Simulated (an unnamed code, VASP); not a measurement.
One calculation of SnTe, two programs

The input POSCAR:

```
SnTe
1.0
    0.0000000000      3.1508500000      3.1508500000
    3.1508500000      0.0000000000      3.1508500000
    3.1508500000      3.1508500000      0.0000000000
Sn Te
1 1
Direct
    0.0000000000      0.0000000000      0.0000000000
    0.5000000000      0.5000000000      0.5000000000
```

INCAR.step1

```
SYSTEM = SnTe
PREC = Accurate ; ENCUT = 400
EDIFF = 1E-5 ; ISMEAR = -1
SIGMA = 0.01 ; LREAL = .False.
LASPH = .True. ; NELM = 120
ALGO = Normal ; ISIF = 2
LWAVE = .True. ; LCHARG = .False.
NBANDS = 17 ; GGA = PE
GGA_COMPAT = .False.
```

Contents of INCAR.step2:

```
SYSTEM = SnTe
PREC = Accurate ; ENCUT = 400
EDIFF = 1E-6 ; ISMEAR = -1
SIGMA = 0.01 ; LREAL = .False.
LASPH = .True. ; NELM = 120
ALGO = Normal ; ISIF = 2
LWAVE = .False. ; LCHARG = .False.
GGA = B3 ; LHFCALC = .True.
AEXX = 0.2 ; AGGAX = 0.72
AGGAC = 0.81 ; ALDAC = 0.19
PRECFOCK = Normal ; NBANDS = 17
ISTART = 1 ; GGA_COMPAT = .False.
```

File KPOINTS:

```
Automatic mesh
0
Gamma
  4 4 4
  0 0 0
```

Input for the unnamed code:

```yaml
crystal:
  lattice:
    - [0.0, 3.15085, 3.15085]
    - [3.15085, 0.0, 3.15085]
    - [3.15085, 3.15085, 0.0]
  atoms:
    - { symbol: Sn, position: [0.0, 0.0, 0.0] }
    - { symbol: Te, position: [0.5, 0.5, 0.5] }
basis:
  ecutwfc: 550.0
kpoints:
  mp_grid:
    grid: [4, 4, 4]
    shift: [0.0, 0.0, 0.0]
hamiltonian:
  xc: b3lyp
scf:
  occupations:
    method: fermi_dirac
    width: 0.01
output:
  eigenvalues: true
```

Alike in both runs: task single point; functional B3LYP; k mesh 4 × 4 × 4; occupations fermi-dirac, width 0.01 eV; no spin polarisation.

|  | VASP | unnamed code |
| --- | --- | --- |
| version | VASP 6.6.1 | unnamed code |
| potentials or method | VASP PAW PBE potentials, release 64 (Sn_d, Te), cutoff 400 eV | plane waves, PAW |
| valence electrons in the cell | 20 | 30 |

The unnamed code gave:

| Item | Value |
| --- | --- |
| gap on the k mesh at the Fermi level (eV) | 0.71 |

**Question.** What did VASP give for the same quantities?

**Answer.** gap on the k mesh at the Fermi level (eV): 0.34.

VASP's potentials were made for PBE, not for B3LYP. One of these differences is far larger than is usual between the two programs; its cause wasn't traced. With one functional, cell and mesh, what is left measures potentials, basis and numerics. VASP's potentials hold 20 valence electrons a cell and the unnamed code's 30, so a difference there can come from the potentials and not from the codes.

The k mesh is coarse, so the values compare programs but aren't converged. Spin-orbit coupling is off throughout.
